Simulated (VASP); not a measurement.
# BAs (gw) (Imm2) in VASP: G0W0 quasiparticle levels with PBEsol

Aim: the G0W0 quasiparticle levels of BAs (gw) with PBEsol.

Everything below comes from runs of VASP 6.6.1. Logs are shortened: lines on timing, memory, paths and dates and some standing lists are left out, and cuts for length are marked.

## 1. The cell of the first run

Symmetry: Imm2, No. 44, orthorhombic system. The conventional cell has a = 3.338 Å, b = 3.382 Å, c = 4.720 Å, α = 90.00°, β = 90.00°, γ = 90.00°. Within 2.7 Å of B (site symmetry mm2) lie 4 As at 2.05 to 2.06 Å. Within 2.7 Å of As (site symmetry mm2) lie 4 B at 2.05 to 2.06 Å.

## 2. G0W0 quasiparticle levels, PBEsol

File POSCAR:

```
BAs
1.0
    0.0157391918      2.3757699106      2.3600307187
    2.3757699106      0.0157391918      2.3600307187
    2.3915091024      2.3915091024      0.0000000000
B As
1 1
Direct
    0.0006691462      0.0006691462     -0.0006691462
    0.2493308538      0.2493308538      0.2506691462
```

File INCAR.step1:

```
SYSTEM = BAs
PREC = Accurate ; ENCUT = 500
EDIFF = 1E-8 ; ISMEAR = 0
SIGMA = 0.01 ; LREAL = .False.
LASPH = .True. ; NELM = 80
ALGO = Normal ; LWAVE = .True.
LCHARG = .False. ; GGA = PS
```

File INCAR.step2:

```
SYSTEM = BAs
PREC = Accurate ; ENCUT = 500
EDIFF = 1E-8 ; ISMEAR = 0
SIGMA = 0.01 ; LREAL = .False.
LASPH = .True. ; NELM = 1
ALGO = Exact ; LWAVE = .True.
LCHARG = .False. ; GGA = PS
NBANDS = 64 ; LOPTICS = .True.
ISTART = 1
```

File INCAR.step3:

```
SYSTEM = BAs
PREC = Accurate ; ENCUT = 500
EDIFF = 1E-8 ; ISMEAR = 0
SIGMA = 0.01 ; LREAL = .False.
LASPH = .True. ; ALGO = EVGW0
LWAVE = .False. ; LCHARG = .False.
GGA = PS ; NELMGW = 1
NBANDS = 64 ; ENCUTGW = 100.0
NOMEGA = 48 ; PRECFOCK = Fast
ISTART = 1 ; NBANDSGW = 12
```

File KPOINTS:

```
regular mesh
0
Gamma
  4 4 4
  0 0 0
```

Potentials or basis: VASP PAW PBE potentials, release 64 (B_GW, As_GW).

Started as:

```
> cat potpaw_PBE.64/B_GW/POTCAR potpaw_PBE.64/As_GW/POTCAR > POTCAR
> cp INCAR.step1 INCAR
> mpirun -np 1 vasp_std > vasp.out
> cp INCAR.step2 INCAR
> mpirun -np 1 vasp_std > vasp.out
> cp INCAR.step3 INCAR
> mpirun -np 1 vasp_std > vasp.out
```

OUTCAR:

```text
SYSTEM = BAs
   PREC = Accurate
   ENCUT = 500
   EDIFF = 1E-8
   ISMEAR = 0
   LREAL = .False.
   LASPH = .True.
   GGA = PS
   NELMGW = 1
   ENCUTGW = 100.0
   PRECFOCK = Fast
   ISTART = 1

 ion  position               nearest neighbor table
   1  0.001  0.001  0.999-   2 2.05   2 2.05   2 2.06   2 2.06
   2  0.249  0.249  0.251-   1 2.05   1 2.05   1 2.06   1 2.06

  LATTYP: Found a body centered orthorhombic cell.
 ALAT       =     3.3375874501
 B/A-ratio  =     1.0133381245
 C/A-ratio  =     1.4142135623

  Lattice vectors:

 A1 = (   2.3757699106,   0.0157391918,  -2.3600307187)
 A2 = (  -2.3757699106,  -0.0157391918,  -2.3600307187)
 A3 = (   0.0157391918,   2.3757699106,   2.3600307187)

Analysis of symmetry for initial positions (statically):
=====================================================================
 Subroutine PRICEL returns:
 Original cell was already a primitive cell.

 Routine SETGRP: Setting up the symmetry group for a
 body centered orthorhombic supercell.

 Subroutine GETGRP returns: Found  4 space group operations
 (whereof  4 operations were pure point group operations)
 out of a pool of  8 trial point group operations.

The static configuration has the point symmetry C_2v.

Analysis of symmetry for dynamics (positions and initial velocities):
=====================================================================
 Subroutine PRICEL returns:
 Original cell was already a primitive cell.

 Routine SETGRP: Setting up the symmetry group for a
 body centered orthorhombic supercell.

 Subroutine GETGRP returns: Found  4 space group operations
 (whereof  4 operations were pure point group operations)
 out of a pool of  8 trial point group operations.

The dynamic configuration has the point symmetry C_2v.

 Subroutine INISYM returns: Found  4 space group operations
 (whereof  4 operations are pure point group operations),
 and found     1 'primitive' translations

----------------------------------------------------------------------------------------

                                     Primitive cell

  volume of cell :      26.6402

  direct lattice vectors                    reciprocal lattice vectors
     0.015739192  2.375769911  2.360030719    -0.211861649  0.211861649  0.211861649
     2.375769911  0.015739192  2.360030719     0.211861649 -0.211861649  0.211861649
     2.391509102  2.391509102  0.000000000     0.209073007  0.209073007 -0.211861649

  length of vectors
     3.348772220  3.348772220  3.382104607     0.366955140  0.366955140  0.363742221

  position of ions in fractional coordinates (direct lattice)
     0.000669146  0.000669146  0.999330854
     0.249330854  0.249330854  0.250669146

  ion indices of the primitive-cell ions
   primitive index   ion index
                 1           1
                 2           2

----------------------------------------------------------------------------------------

 KPOINTS: regular mesh

Automatic generation of k-mesh.
 Grid dimensions read from file:
 generate k-points for:    4    4    4

 Generating k-lattice:

  Cartesian coordinates                     Fractional coordinates (reciprocal lattice)
    -0.052965412  0.052965412  0.052965412     0.250000000  0.000000000  0.000000000
     0.052965412 -0.052965412  0.052965412     0.000000000  0.250000000  0.000000000
     0.052268252  0.052268252 -0.052965412     0.000000000  0.000000000  0.250000000

  Length of vectors
     0.091738785  0.091738785  0.090935555

  Shift w.r.t. Gamma in fractional coordinates (k-lattice)
     0.000000000  0.000000000  0.000000000

 Subroutine IBZKPT returns following result:
 ===========================================

 Found     18 irreducible k-points:

 Following reciprocal coordinates:
            Coordinates               Weight
  0.000000  0.000000  0.000000      1.000000
  0.250000 -0.000000  0.000000      4.000000
  0.500000 -0.000000  0.000000      2.000000
  0.250000  0.250000  0.000000      2.000000
  0.500000  0.250000  0.000000      4.000000
 -0.250000  0.250000  0.000000      2.000000
[... 10 lines left out ...]
  0.250000  0.250000  0.500000      2.000000
 -0.250000  0.250000  0.500000      2.000000
   k-points           NKPTS =     18   k-points in BZ     NKDIM =     64   number of bands    NBANDS=     64
   number of dos      NEDOS =    301   number of ions     NIONS =      2
   total plane-waves  NPLWV =  16128
   dimension x,y,z NGX =    24 NGY =   24 NGZ =   28
   dimension x,y,z NGXF=    48 NGYF=   48 NGZF=   56
   ions per type =               1   1
   NGX,Y,Z   is equivalent  to a cutoff of  11.91, 11.91, 13.76 a.u.
   NGXF,Y,Z  is equivalent  to a cutoff of  23.83, 23.83, 27.53 a.u.
 SYSTEM =  BAs
   PREC   = accura    normal or accurate (medium, high low for compatibility)
   ISTART =      1    job   : 0-new  1-cont  2-samecut
   ICHARG =      0    charge: 1-file 2-atom 10-const
   ISPIN  =      1    spin polarized calculation?
   LNONCOLLINEAR =      F non collinear calculations
   LSORBIT =      F    spin-orbit coupling
   LASPH  =      T    aspherical Exc in radial PAW
   ENCUT  =  500.0 eV  36.75 Ry    6.06 a.u.   6.11  6.11  6.17*2*pi/ulx,y,z
   NELM   =     60;   NELMIN=  2; NELMDL=  0     # of ELM steps
   EDIFF  = 0.1E-07   stopping-criterion for ELM
   LREAL  =      F    real-space projection
   EDIFFG = 0.1E-06   stopping-criterion for IOM
   NSW    =      0    number of steps for IOM
   IBRION =     -1    ionic relax: 0-MD 1-quasi-New 2-CG
   NFREE  =      0    steps in history (QN), initial steepest desc. (CG)
   ISIF   =      0    stress and relaxation
   ISYM   =      3    0-nonsym 1-usesym 2-fastsym
   POTIM  = 0.5000    time-step for ionic-motion
   TEBEG  =    0.0;   TEEND  =   0.0 temperature during run
   PSTRESS=    0.0 pullay stress
   NELECT =       8.0000    total number of electrons
   NUPDOWN=      -1.0000    fix difference up-down
   EMIN   =  10.00;   EMAX   =-10.00  energy-range for DOS
   EFERMI =   0.00;   METHOD = LEGACY
   ISMEAR =     0;   SIGMA  =   0.01  broadening in eV -4-tet -1-fermi 0-gaus
   EFERMI_NEDOS =   21; number of points for ismear=-14 and -15
   IALGO  =     38    algorithm
   IMIX   =      4    mixing-type and parameters
     AMIX     =   0.40;   BMIX     =  1.00
     AMIX_MAG =   1.60;   BMIX_MAG =  1.00
  volume/ion in A,a.u.               =      13.32        89.89
  Fermi-wavevector in a.u.,A,eV,Ry     =   1.096291  2.071689 16.352205  1.201853
  Thomas-Fermi vector in A             =   2.232630
   LORBIT       =      0    0 simple, 1 ext, 2 COOP (PROOUT), +10 PAW based schemes
   GGA     = PS    functional components
   LHFCALC =     T    Hartree Fock is set to
   PRECFOCK=fast      Normal, Fast or Accurate (Low or Medium for compatibility)
   ENCUT4O =  -1.0   cutoff for four orbital integrals eV
   NKREDX  =     1    reduce k-point grid by
   NKREDY  =     1    reduce k-point grid by
   NKREDZ  =     1    reduce k-point grid by
   AEXX    =    1.0000 exact exchange contribution
   HFSCREEN=    0.0000 screening length (either q_TF or 0.3 A-1)
   HFSCREENC=   0.0000 screening length for correlation (either q_TF or 0.3 A-1)
   ENCUTFOCK=  -1.0 apply spherical cutoff to Coloumb kernel
   IVDW    =     0    specifies the selected vdW correction
   LEPSILON=     F    determine dielectric tensor
   LRPA    =     F    only Hartree local field effects (RPA)
   LRPAFORCE           =     F    calculate RPA forces
   ENCUTGW             = 100.0    cutoff for response function in eV
   ENCUTGWSOFT         =  80.0    soft cutoff for Coulomb kernel in GW response function in eV
   ENCUTLF             =  -1.0    cutoff for local field effects
   NELMGW              =     1    number of iterations in solving QP/BSE equation
   NELMHF              =     1    number of iterations in the inner HF iteration
   NKREDLFX            =     1    NKREDLFY  =   1   NKREDLFZ  =   1
 non-spin polarized calculation
 Gauss-broadening in eV      SIGMA  =   0.01
  energy-cutoff  :      500.00
  volume of cell :       26.64
 maximum number of plane-waves:       692
  NGX = 14; NGY = 14; NGZ = 14
   NGX = 13   NGY = 13   NGZ = 13
 maximum number of plane-waves:        70
 NGX is ok and might be reduce to    14

 QP shifts <psi_nk| G(iteration)W_0 |psi_nk>: iteration 1
 for sc-GW calculations column KS-energies equals QP-energies in previous step
 and V_xc(KS)=  KS-energies - (<T + V_ion + V_H > + <T+V_H+V_ion>^1  + <V_x>^1)

 k-point   1 :       0.0000    0.0000    0.0000
  band No.  KS-energies  QP-energies   sigma(KS)   V_xc(KS)     V^pw_x(r,r')   Z            occupation Imag(sigma)

      1      -9.2896      -9.9248     -12.6612     -11.7791     -19.6624       0.7201       2.0000       1.2881
      2       6.2954       6.0046     -13.0202     -12.6519     -14.3308       0.7896       2.0000       0.0755
      3       6.4132       6.1276     -13.0647     -12.7031     -14.3790       0.7899       2.0000       0.0771
      4       6.4156       6.1277     -13.0283     -12.6638     -14.3277       0.7899       2.0000       0.0760
      5       9.5408      10.0343     -10.8884     -11.5153      -6.6442       0.7872       0.0000      -0.0800
      6       9.5826      10.0833     -10.9057     -11.5424      -6.6500       0.7865       0.0000      -0.0818
      7       9.7426      10.2457     -10.9030     -11.5430      -6.6169       0.7860       0.0000      -0.0829
      8      11.3402      12.0913     -11.6376     -12.6277      -6.3413       0.7586       0.0000      -0.1293
      9      15.8088      16.1502      -8.9171      -9.3507      -3.1132       0.7872       0.0000      -0.2877
     10      19.2880      19.5108     -10.2781     -10.5638      -4.4214       0.7797       0.0000      -0.3382
     11      19.4678      19.6888     -10.2838     -10.5673      -4.3980       0.7796       0.0000      -0.3519
     12      20.5335      20.7785      -9.0389      -9.3481      -2.5566       0.7925       0.0000      -0.5931

 k-point   2 :       0.2500   -0.0000    0.0000
  band No.  KS-energies  QP-energies   sigma(KS)   V_xc(KS)     V^pw_x(r,r')   Z            occupation Imag(sigma)

      1      -8.2497      -8.8265     -12.6766     -11.8721     -19.3456       0.7170       2.0000       1.1411
      2       1.3775       0.9076     -12.5687     -11.9494     -15.3718       0.7589       2.0000       0.1534
      3       5.0902       4.7638     -12.8388     -12.4243     -14.4457       0.7876       2.0000       0.0825
      4       5.2060       4.8836     -12.8588     -12.4487     -14.4640       0.7861       2.0000       0.0825
      5       9.4171       9.9233     -11.0675     -11.7132      -6.5792       0.7840       0.0000      -0.0877
      6      10.9544      11.4562     -10.9063     -11.5487      -6.2491       0.7810       0.0000      -0.1033
      7      11.0704      11.5803     -10.9168     -11.5703      -6.2287       0.7802       0.0000      -0.1072
      8      14.3851      14.9660     -10.9688     -11.7382      -5.0049       0.7550       0.0000      -0.2279
      9      17.4322      17.6664      -9.7716     -10.0712      -4.0452       0.7817       0.0000      -0.3069
     10      17.5348      17.8792      -9.1028      -9.5436      -3.1092       0.7813       0.0000      -0.3614
     11      17.6441      17.8865      -9.7464     -10.0559      -3.9821       0.7834       0.0000      -0.3218
     12      21.2003      21.6705      -9.7271     -10.3392      -3.1199       0.7680       0.0000      -0.5844
[... 228 lines left out ...]
      1      -6.7480      -7.2658     -12.7840     -12.0725     -18.9085       0.7277       2.0000       0.9230
      2      -0.3428      -0.8664     -12.7666     -12.0612     -16.4136       0.7423       2.0000       0.2465
      3       1.1107       0.6082     -12.1355     -11.4770     -14.8629       0.7631       2.0000       0.1535
      4       4.3666       3.9973     -12.8184     -12.3459     -14.7027       0.7817       2.0000       0.0901
      5       9.8916      10.3124     -10.4656     -11.0005      -5.8584       0.7866       0.0000      -0.0956
      6      12.5793      13.1427     -10.9378     -11.6714      -5.6656       0.7680       0.0000      -0.1550
      7      13.4472      14.0571     -10.8994     -11.6916      -5.4436       0.7699       0.0000      -0.1741
      8      13.9687      14.4241     -10.8632     -11.4633      -5.1816       0.7589       0.0000      -0.2023
      9      16.7827      16.9865      -9.7571     -10.0148      -4.2532       0.7908       0.0000      -0.2695
     10      18.2830      18.7210     -10.2153     -10.7922      -3.7835       0.7592       0.0000      -0.4326
     11      22.0400      22.6510     -10.5323     -11.3376      -3.4460       0.7588       0.0000      -0.7302
     12      23.6762      23.9081      -9.4074      -9.7082      -2.7305       0.7711       0.0000      -0.7050

 k-point  18 :      -0.2500    0.2500    0.5000
  band No.  KS-energies  QP-energies   sigma(KS)   V_xc(KS)     V^pw_x(r,r')   Z            occupation Imag(sigma)

      1      -4.8055      -5.1614     -12.9766     -12.4918     -18.3256       0.7341       2.0000       0.6371
      2      -1.7972      -2.4625     -13.0894     -12.1774     -17.5887       0.7295       2.0000       0.3926
      3       0.6683       0.1617     -11.9227     -11.2594     -14.7471       0.7638       2.0000       0.1654
      4       0.9641       0.4557     -12.0044     -11.3370     -14.7375       0.7618       2.0000       0.1557
      5      11.5899      11.9356     -10.3722     -10.8149      -5.3814       0.7807       0.0000      -0.1243
      6      12.4541      13.1683     -11.1487     -12.0860      -5.6443       0.7619       0.0000      -0.1591
      7      13.1505      13.4831      -9.9065     -10.3270      -4.9571       0.7908       0.0000      -0.1487
      8      13.5943      14.0614     -10.9112     -11.5217      -5.3497       0.7651       0.0000      -0.1986
      9      18.7016      19.2603     -11.2043     -11.9509      -4.2512       0.7484       0.0000      -0.4937
     10      21.9851      22.6047     -11.1520     -11.9704      -4.2298       0.7570       0.0000      -0.7326
     11      22.0886      22.4337     -10.2750     -10.7296      -3.3559       0.7590       0.0000      -0.6500
     12      25.3470      25.9238     -10.4369     -11.1941      -3.4563       0.7618       0.0000      -0.9292
```

Run time: 56 s. Hardware: 1 thread of Intel Xeon Platinum 8124M at 3.00GHz (Skylake/Cascade Lake), shared host; peak memory 0.33 GiB.

What came out:

```
Band gap on the k mesh, mean-field level : 1.04 eV, indirect (least direct gap 3.13 eV)
Quasiparticle gap                        : 1.57 eV
Least direct quasiparticle gap           : 3.91 eV
```

Caveat: the k points lie up to 0.58 Å⁻¹ apart; bands, screening cutoff and mesh are small and nothing is extrapolated, so the quasiparticle values aren't converged. A k mesh can miss the band edges.
